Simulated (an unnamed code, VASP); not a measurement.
# Two plane-wave programs on TiO2

```
CELL_PARAMETERS angstrom
4.64239 0.00000 0.00000
0.00000 4.64239 0.00000
0.00000 0.00000 2.90338
ATOMIC_POSITIONS crystal
Ti 0.50000 0.50000 0.00000
Ti 0.00000 0.00000 0.50000
O 0.69562 0.69562 0.50000
O 0.80438 0.19562 0.00000
O 0.19562 0.80438 0.00000
O 0.30438 0.30438 0.50000
```

Alike in both runs: task single point; functional r2SCAN; k mesh 6 × 6 × 8; occupations gaussian, width 0.02 eV; no spin polarisation; Hubbard terms Ti d U = 4.0 eV.

|  | VASP | unnamed code |
| --- | --- | --- |
| version | VASP 6.6.1 | unnamed code |
| potentials or method | VASP PAW PBE potentials, release 64 (Ti_sv, O) | scalar-relativistic, plane waves, PAW |
| plane-wave cutoff (eV) | 520 | 500 |
| valence electrons in the cell | 48 | 48 |

|  | VASP | unnamed code | unnamed code less VASP |
| --- | --- | --- | --- |
| gap on the k mesh at the Fermi level (eV) | 2.79 | 2.70 | -0.097 |
| least direct gap on the mesh (eV) | 2.82 | 2.76 | -0.068 |
| pressure (GPa) | 9.5 | 4.3 | -5.20 |
| traceless stress, the component that is largest in VASP (GPa) | 9.66 | 8.63 | -1.027 |
| rms of the force components (eV/Å) | 0.096 | 0.000 | -0.0962 |

VASP's potentials were made for PBE, not for r2SCAN. The programs project onto different local orbitals, so the same U acts differently, and such runs can settle in different states. Atom by atom the forces differ by 0.096 eV/Å (rms over components).

Time and hardware:

- unnamed code: 36 s of wall time on 1 thread of an Intel Xeon Platinum 8259CL (Skylake/Cascade Lake), started by `dft run input.yaml --threads 1 --pin off --max-ram 2560MiB --backend cpu --events-out ev --progress --plain --runs-dir out`.

Each time is that of a single run on a host shared with other jobs, which can slow it. A run may also have computed things that aren't shown. The unnamed code was a development build. These times show the scale of the cost.
